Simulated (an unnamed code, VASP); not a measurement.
**One calculation of Al2Cu, two programs**

Contents of INCAR:

```
PREC = Accurate ; ENCUT = 520
EDIFF = 1E-6 ; ISMEAR = 0
SIGMA = 0.15 ; LREAL = F
LASPH = T ; NELM = 100
ALGO = Fast ; ISIF = 2
LWAVE = F ; LCHARG = F
NBANDS = 16
```

The input KPOINTS:

```
Automatic mesh
0
Gamma
  10 10 14
```

Contents of POSCAR:

```
Al2Cu
1.0
    3.7593000000      0.0000000000      0.0000000000
    0.0000000000      3.7593000000      0.0000000000
    0.0000000000      0.0000000000      2.9719000000
Al Cu
2 1
Direct
    0.5000000000      0.0000000000      0.5000000000
    0.0000000000      0.5000000000      0.5000000000
    0.0000000000      0.0000000000      0.0000000000
```

Input for the unnamed code:

```yaml
crystal:
  lattice:
    - [3.7593, 0.0, 0.0]
    - [0.0, 3.7593, 0.0]
    - [0.0, 0.0, 2.9719]
  atoms:
    - { symbol: Al, position: [0.5, 0.0, 0.5] }
    - { symbol: Al, position: [0.0, 0.5, 0.5] }
    - { symbol: Cu, position: [0.0, 0.0, 0.0] }
basis:
  ecutwfc: 520.0
kpoints:
  mp_grid: { grid: [10, 10, 14] }
hamiltonian:
  xc: lda
  pseudopotentials: { kind: paw, paw: { folder: soft_1 } }
scf:
  occupations: { method: gaussian, width: 0.15 }
output:
  forces: true
  stress: true
  eigenvalues: true
  write_density: true
  write_potential: true
  elf: true
  volumetric_format: npy
```

Alike in both runs: task single point; functional LDA; k mesh 10 × 10 × 14; occupations gaussian, width 0.15 eV; no spin polarisation.

|  | VASP | unnamed code |
| --- | --- | --- |
| version | VASP 6.6.1 | unnamed code |
| potentials or method | VASP PAW LDA potentials, release 64 (Al, Cu), cutoff 520 eV | scalar-relativistic, plane waves, PAW |
| valence electrons in the cell | 17 | 25 |

VASP gave:

```
gap on the k mesh at the Fermi level (eV)                     : none
pressure (GPa)                                                : 13.6
traceless stress, the component that is largest in VASP (GPa) : -8.70
```

**Question.** Estimate the unnamed code's values.

**Answer.** gap on the k mesh at the Fermi level (eV): none; pressure (GPa): 13.2; traceless stress, the component that is largest in VASP (GPa): -8.72.

LDA's correlation is that of Perdew and Zunger in VASP and of Perdew and Wang (1992) in the unnamed code. A gap of «none» marks a metal or a gap that the smearing closes. VASP's potentials hold 17 valence electrons a cell and the unnamed code's 25, so a difference there can come from the potentials and not from the codes.

Cost of the runs:

|  | unnamed code | VASP |
| --- | --- | --- |
| wall time | 12 s | not given |
| run on | 2 threads | 1 core |
| processor | Arm Neoverse N1 | AMD EPYC 9R45 (Zen 5) |
| launch command | `dft run input.yaml --threads 2 --pin off --max-ram 4096MiB --backend cpu --events-out ev --progress --plain --runs-dir out` | `mpirun -np 1 vasp_std > vasp.out` |

Each run was timed once on a host shared with other jobs, which can slow it. A time includes anything else that the run computed. The unnamed code was a development build.
